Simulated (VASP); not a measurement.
Runs of VASP 6.6.1 on PbS. The structure is that of space group Fm-3m (No. 225), or close to it. The cells are those of the table. 

```tsv
task	level	spin	cell	k mesh	cutoff (eV)	smearing	grid for exact exchange (PRECFOCK)	share of exact exchange	screening parameter	gap on the mesh (eV)	pressure (GPa)
single point	PBEsol-based screened hybrid with 25 % exact exchange	off	a = 4.166 Å, angles 60.0°, 2 atoms	4 × 4 × 4	520	fermi-dirac 0.05 eV	Normal	0.25	0.207 1/Å	0.62	0.3
single point	PBE0	off	a = 4.109 Å, angles 60.0°, 2 atoms	4 × 4 × 4	520	fermi-dirac 0.05 eV	Normal	0.25	-	1.19	5.4
single point	PBEsol-based screened hybrid with 25 % exact exchange	off	a = 4.222 Å, angles 60.0°, 2 atoms	4 × 4 × 4	520	fermi-dirac 0.05 eV	Normal	0.25	0.207 1/Å	0.79	(b)
single point	B3LYP	off	a = 4.276 Å, angles 60.0°, 2 atoms	4 × 4 × 4	520	fermi-dirac 0.05 eV	Normal	0.2	-	1.58	(a)
relaxation of cell and atoms	PBEsol+D4	collinear	relaxed from a = 4.194 Å, angles 60.0°, 2 atoms	8 × 8 × 8	600	gaussian 0.01 eV	-	-	-	0.12	0.0
single point	HSE06	off	a = 4.138 Å, angles 60.0°, 2 atoms	4 × 4 × 4	520	fermi-dirac 0.05 eV	Normal	0.25	0.2079 1/Å	0.61	3.9
single point	HSE06	off	a = 4.249 Å, angles 60.0°, 2 atoms	4 × 4 × 4	520	fermi-dirac 0.05 eV	Normal	0.25	0.2079 1/Å	0.96	-1.1
single point	PBEsol-based screened hybrid with 25 % exact exchange	off	a = 4.138 Å, angles 60.0°, 2 atoms	4 × 4 × 4	520	fermi-dirac 0.05 eV	Normal	0.25	0.207 1/Å	0.52	1.7
```

Alike in all rows: potentials or basis VASP PAW PBE potentials, release 64 (Pb_d, S).

Task: Fill in the values left out.

Result: (a) 0.8; (b) -2.1.

Caveats: some runs use coarse meshes; the PAW data sets were made with another functional, which shifts forces and pressure a little; spin-orbit coupling is left out, which moves the levels of the heavy elements.

A k mesh can miss the band edges, and the runs leave out spin-orbit coupling on Pb.

Run times: 8 timed runs behind this (inputs of 2 atoms) took 53 s to 13 min of wall time each (median 11 min), on one MPI rank of various AMD EPYC and Intel Xeon processors. Of these: PBEsol+D4 cell relaxation, 53 s; HSE06 single point (2 runs), 3.7 to 5 min each; B3LYP single point, 11 min; PBE0 single point, 13 min. Launch command: `mpirun -np 1 vasp_std > vasp.out`. The times give a sense of scale, and aren't a controlled comparison. The hosts were shared with other jobs, which can slow a run.
